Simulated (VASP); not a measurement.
# SiC (Imm2) in VASP: single point with PBEsol

Aim: the single point of SiC with PBEsol.

All numbers are computed with VASP 6.6.1; they aren't measurements. Logs are shortened: lines on timing, memory, paths and dates and some standing lists are left out, and cuts for length are marked.

## Step 1: The cell of the first run

Symmetry: Imm2, No. 44, orthorhombic system. Conventional cell: a = 3.070 Å, b = 3.096 Å, c = 4.378 Å, α = 90.00°, β = 90.00°, γ = 90.00°. Si (site symmetry mm2) has 4 C at 1.89 to 1.90 Å within 2.5 Å. Within 2.5 Å of C (site symmetry mm2) lie 4 Si at 1.89 to 1.90 Å.

## Step 2: Single point, PBEsol

INCAR reads:

```
PREC = Accurate ; ENCUT = 520
EDIFF = 1E-6 ; ISMEAR = -1
SIGMA = 0.05 ; LREAL = False
LASPH = True ; NELM = 120
ALGO = Normal ; ISIF = 2
LWAVE = False ; LCHARG = False
GGA = PS ; NBANDS = 16
GGA_COMPAT = False
```

KPOINTS reads:

```
regular mesh
0
Gamma
  6 4 6
```

POSCAR reads:

```
SiC
1.0
    2.1888610000     -2.1888610000      0.0000000000
    0.0000000000      0.0000000000      4.3777220000
   -2.1706010000     -2.1706010000      0.0000000000
Si C
2 2
Direct
    0.0000000000      0.0000000000      0.0000000000
    0.5000000000      0.5000000000      0.5000000000
    0.0000000000      0.2500000000      0.5000000000
    0.5000000000      0.7500000000      0.0000000000
```

Potentials or basis: VASP PAW PBE potentials, release 64 (Si, C).

Command:

```sh
$ cat potpaw_PBE.64/Si/POTCAR potpaw_PBE.64/C/POTCAR > POTCAR
$ mpirun -np 1 vasp_std > vasp.out
```

OUTCAR:

```text
PREC = Accurate
   ENCUT = 520
   EDIFF = 1E-6
   ISMEAR = -1
   LREAL = False
   LASPH = True
   NELM = 120
   ISIF = 2
   GGA = PS

 ion  position               nearest neighbor table
   1  0.000  0.000  0.000-   3 1.89   3 1.89   4 1.90   4 1.90   2 3.09   2 3.09   2 3.09   2 3.09
                             2 3.09   2 3.09   2 3.09   2 3.09
   2  0.500  0.500  0.500-   4 1.89   4 1.89   3 1.90   3 1.90   1 3.09   1 3.09   1 3.09   1 3.09
                             1 3.09   1 3.09   1 3.09   1 3.09
   3  0.000  0.250  0.500-   1 1.89   1 1.89   2 1.90   2 1.90
   4  0.500  0.750  0.000-   2 1.89   2 1.89   1 1.90   1 1.90

  LATTYP: Found a simple orthorhombic cell.
 ALAT       =     3.0696933727
 B/A-ratio  =     1.0084124167
 C/A-ratio  =     1.4261105161

  Lattice vectors:

 A1 = (  -2.1706010000,  -2.1706010000,   0.0000000000)
 A2 = (   2.1888610000,  -2.1888610000,   0.0000000000)
 A3 = (   0.0000000000,   0.0000000000,   4.3777220000)

Analysis of symmetry for initial positions (statically):
=====================================================================
 Subroutine PRICEL returns following result:

  LATTYP: Found a body centered orthorhombic cell.
 ALAT       =     3.0696933727
 B/A-ratio  =     1.0084124167
 C/A-ratio  =     1.4261105161

  Lattice vectors:

 A1 = (  -0.0091300000,   2.1797310000,  -2.1888610000)
 A2 = (   0.0091300000,  -2.1797310000,  -2.1888610000)
 A3 = (  -2.1797310000,   0.0091300000,   2.1888610000)

   2 primitive cells build up your supercell.

 Routine SETGRP: Setting up the symmetry group for a
 simple orthorhombic supercell.

 Subroutine GETGRP returns: Found  4 space group operations
 (whereof  4 operations were pure point group operations)
 out of a pool of  8 trial point group operations.

The static configuration has the point symmetry C_2v.

Analysis of symmetry for dynamics (positions and initial velocities):
=====================================================================
 Subroutine PRICEL returns following result:

  LATTYP: Found a body centered orthorhombic cell.
 ALAT       =     3.0696933727
 B/A-ratio  =     1.0084124167
 C/A-ratio  =     1.4261105161

  Lattice vectors:

 A1 = (  -0.0091300000,   2.1797310000,  -2.1888610000)
 A2 = (   0.0091300000,  -2.1797310000,  -2.1888610000)
 A3 = (  -2.1797310000,   0.0091300000,   2.1888610000)

   2 primitive cells build up your supercell.

 Routine SETGRP: Setting up the symmetry group for a
 simple orthorhombic supercell.

 Subroutine GETGRP returns: Found  4 space group operations
 (whereof  4 operations were pure point group operations)
 out of a pool of  8 trial point group operations.

The dynamic configuration has the point symmetry C_2v.

 Subroutine INISYM returns: Found  4 space group operations
 (whereof  4 operations are pure point group operations),
 and found     2 'primitive' translations

----------------------------------------------------------------------------------------

                                     Primitive cell

  volume of cell :      20.7992

  direct lattice vectors                    reciprocal lattice vectors
    -0.009130000  2.179731000 -2.188861000    -0.228429306  0.228429306 -0.228429306
     0.009130000 -2.179731000 -2.188861000    -0.230350949 -0.230350949 -0.228429306
    -2.179731000  0.009130000  2.188861000    -0.458780255 -0.001921643  0.000000000

  length of vectors
     3.089081266  3.089081266  3.089081266     0.395651165  0.397873180  0.458784280

  position of ions in fractional coordinates (direct lattice)
     0.000000000  0.000000000  0.000000000
     0.750000000  0.250000000  0.500000000

  ion indices of the primitive-cell ions
   primitive index   ion index
                 1           1
                 2           3

----------------------------------------------------------------------------------------

 KPOINTS: regular mesh

Automatic generation of k-mesh.
 Grid dimensions read from file:
 generate k-points for:    6    4    6

 Generating k-lattice:

  Cartesian coordinates                     Fractional coordinates (reciprocal lattice)
     0.038071551 -0.038071551  0.000000000     0.166666667  0.000000000  0.000000000
     0.000000000  0.000000000  0.057107327     0.000000000  0.250000000  0.000000000
    -0.038391825 -0.038391825  0.000000000     0.000000000  0.000000000  0.166666667

  Length of vectors
     0.053841304  0.057107327  0.054294239

  Shift w.r.t. Gamma in fractional coordinates (k-lattice)
     0.000000000  0.000000000  0.000000000

 Subroutine IBZKPT returns following result:
 ===========================================

 Found     48 irreducible k-points:

 Following reciprocal coordinates:
            Coordinates               Weight
  0.000000  0.000000  0.000000      1.000000
  0.166667  0.000000  0.000000      2.000000
  0.333333  0.000000  0.000000      2.000000
  0.500000  0.000000  0.000000      1.000000
  0.000000  0.250000  0.000000      2.000000
  0.166667  0.250000  0.000000      4.000000
[... 16 lines left out ...]
  0.333333  0.500000  0.166667      4.000000
  0.500000  0.500000  0.166667      2.000000
 [... further k-points ...]
   k-points           NKPTS =     48   k-points in BZ     NKDIM =     48   number of bands    NBANDS=     16
   number of dos      NEDOS =    301   number of ions     NIONS =      4
   total plane-waves  NPLWV =  20736
   dimension x,y,z NGX =    24 NGY =   36 NGZ =   24
   dimension x,y,z NGXF=    48 NGYF=   72 NGZF=   48
   ions per type =               2   2
   NGX,Y,Z   is equivalent  to a cutoff of  12.89, 13.67, 13.00 a.u.
   NGXF,Y,Z  is equivalent  to a cutoff of  25.78, 27.34, 26.00 a.u.
 SYSTEM =  unknown system
   PREC   = accura    normal or accurate (medium, high low for compatibility)
   ISTART =      0    job   : 0-new  1-cont  2-samecut
   ICHARG =      2    charge: 1-file 2-atom 10-const
   ISPIN  =      1    spin polarized calculation?
   LNONCOLLINEAR =      F non collinear calculations
   LSORBIT =      F    spin-orbit coupling
   LASPH  =      T    aspherical Exc in radial PAW
   ENCUT  =  520.0 eV  38.22 Ry    6.18 a.u.   5.76  8.14  5.71*2*pi/ulx,y,z
   NELM   =    120;   NELMIN=  2; NELMDL= -5     # of ELM steps
   EDIFF  = 0.1E-05   stopping-criterion for ELM
   LREAL  =      F    real-space projection
   EDIFFG = 0.1E-04   stopping-criterion for IOM
   NSW    =      0    number of steps for IOM
   IBRION =     -1    ionic relax: 0-MD 1-quasi-New 2-CG
   NFREE  =      0    steps in history (QN), initial steepest desc. (CG)
   ISIF   =      2    stress and relaxation
   ISYM   =      2    0-nonsym 1-usesym 2-fastsym
   POTIM  = 0.5000    time-step for ionic-motion
   TEBEG  =    0.0;   TEEND  =   0.0 temperature during run
   PSTRESS=    0.0 pullay stress
   NELECT =      16.0000    total number of electrons
   NUPDOWN=      -1.0000    fix difference up-down
   EMIN   =  10.00;   EMAX   =-10.00  energy-range for DOS
   EFERMI =   0.00;   METHOD = LEGACY
   ISMEAR =    -1;   SIGMA  =   0.05  broadening in eV -4-tet -1-fermi 0-gaus
   EFERMI_NEDOS =   21; number of points for ismear=-14 and -15
   IALGO  =     38    algorithm
   IMIX   =      4    mixing-type and parameters
     AMIX     =   0.40;   BMIX     =  1.00
     AMIX_MAG =   1.60;   BMIX_MAG =  1.00
  volume/ion in A,a.u.               =      10.40        70.18
  Fermi-wavevector in a.u.,A,eV,Ry     =   1.190573  2.249857 19.285770  1.417464
  Thomas-Fermi vector in A             =   2.326655
   LORBIT       =      0    0 simple, 1 ext, 2 COOP (PROOUT), +10 PAW based schemes
   GGA     = PS    functional components
   LHFCALC =     F    Hartree Fock is set to
   AEXX    =    0.0000 exact exchange contribution
   IVDW    =     0    specifies the selected vdW correction
   LEPSILON=     F    determine dielectric tensor
   LRPA    =     F    only Hartree local field effects (RPA)
 non-spin polarized calculation
  energy-cutoff  :      520.00
  volume of cell :       41.60
 maximum number of plane-waves:      1144
 NGX is ok and might be reduce to    24

 number of electron      15.9999998 magnetization

 Free energy of the ion-electron system (eV)
  ---------------------------------------------------
  ext. energy  EPLUGINS =         0.00000000
  ---------------------------------------------------
  free energy    TOTEN  =       -31.81910784 eV

  energy without entropy =      -31.81910751  energy(sigma->0) =      -31.81910768

 E-fermi :   8.6335     XC(G=0): -11.4821

 val. band max:        8.0363773515   @ k =   0.0000   0.0000   0.0000
 cond. band min:       9.2248218022   @ k =   0.5000   0.0000   0.5000
 fundamental gap:      1.1884444507
 Fermi energy:         8.6334847333

 k-point     1 :       0.0000    0.0000    0.0000
  band No.  band energies     occupation
      1      -7.3835      2.00000
      2      -2.3615      2.00000
      3       0.1484      2.00000
      4       4.7655      2.00000
      5       4.8971      2.00000
      6       7.9818      2.00000
[... 8 lines left out ...]
     15      21.8976      0.00000
     16      21.9174      0.00000

 k-point     2 :       0.1667    0.0000    0.0000
  band No.  band energies     occupation
      1      -7.0252      2.00000
      2      -2.2962      2.00000
      3       0.4217      2.00000
      4       3.1952      2.00000
      5       5.1629      2.00000
      6       6.5055      2.00000
[... 8 lines left out ...]
     15      20.4957      0.00000
     16      20.7921      0.00000

 k-point     3 :       0.3333    0.0000    0.0000
  band No.  band energies     occupation
      1      -5.9785      2.00000
      2      -2.7649      2.00000
      3       0.9340      2.00000
      4       2.3010      2.00000
      5       4.0714      2.00000
      6       5.5022      2.00000
[... 8 lines left out ...]
     15      18.7205      0.00000
     16      19.3754      0.00000
[... 362 lines left out ...]
 k-point    23 :       0.3333    0.5000    0.1667
  band No.  band energies     occupation
      1      -4.2548      2.00000
      2      -4.2548      2.00000
      3       1.0371      2.00000
      4       1.0371      2.00000
      5       4.8244      2.00000
      6       4.8244      2.00000
[... 8 lines left out ...]
     15      18.5020      0.00000
     16      18.5020      0.00000

 k-point    24 :       0.5000    0.5000    0.1667
  band No.  band energies     occupation
      1      -3.5262      2.00000
      2      -3.5262      2.00000
      3      -0.2443      2.00000
      4      -0.2443      2.00000
      5       5.4810      2.00000
      6       5.4810      2.00000
[... 8 lines left out ...]
     15      18.9764      0.00000
     16      18.9764      0.00000

 [... further k-points ...]

------------------------ aborting loop because EDIFF is reached ----------------------------------------

  FORCE on cell =-STRESS in cart. coord.  units (eV):
  Direction    XX          YY          ZZ          XY          YZ          ZX
  --------------------------------------------------------------------------------------
  -------------------------------------------------------------------------------------
  Total       -0.1340666     -0.1340666     -0.4664967      0.5893105      0.0000000      0.0000000
  in kB       -5.1636253     -5.1636253    -17.9672997     22.6975208      0.0000000      0.0000000
  external PRESSURE =      -9.4315168 kB  Pullay stress =       0.0000000 kB

 VOLUME and BASIS-vectors are now :
 -----------------------------------------------------------------------------
  energy-cutoff  :      520.00
  volume of cell :       41.60
      direct lattice vectors                 reciprocal lattice vectors
     2.188861000 -2.188861000  0.000000000     0.228429306 -0.228429306  0.000000000
     0.000000000  0.000000000  4.377722000     0.000000000  0.000000000  0.228429306
    -2.170601000 -2.170601000  0.000000000    -0.230350949 -0.230350949  0.000000000

 POSITION                                       TOTAL-FORCE (eV/Angst)
 -----------------------------------------------------------------------------------
      0.00000      0.00000      0.00000        -0.000000      0.000000     -0.068949
      0.00913     -2.17973      2.18886         0.000000     -0.000000     -0.068949
     -1.08530     -1.08530      1.09443        -0.000000      0.000000      0.068949
      1.09443     -1.09443      3.28329         0.000000      0.000000      0.068949
 -----------------------------------------------------------------------------------
    total drift:                                0.000000      0.000000      0.000018

  FREE ENERGIE OF THE ION-ELECTRON SYSTEM (eV)
  ---------------------------------------------------
  free  energy   TOTEN  =       -31.8191078440 eV

  energy  without entropy=      -31.8191075065  energy(sigma->0) =      -31.81910768
```

It took 16 s on 1 thread of Intel Xeon (Emerald Rapids), shared host; peak memory 0.16 GiB.

What came out:

```
Free energy            : -31.8191 eV
Pressure               : -0.9 GPa
Largest force          : 0.069 eV/Å
Band gap on the k mesh : 1.19 eV
```

Forces in eV/Å, atoms in the order of the input:
```
Si   0.000  0.000 -0.069
Si   0.000  0.000 -0.069
C    0.000  0.000  0.069
C    0.000  0.000  0.069
```

Caveat: the PAW data sets were made with another functional, which shifts forces and pressure a little. A k mesh can miss the band edges.
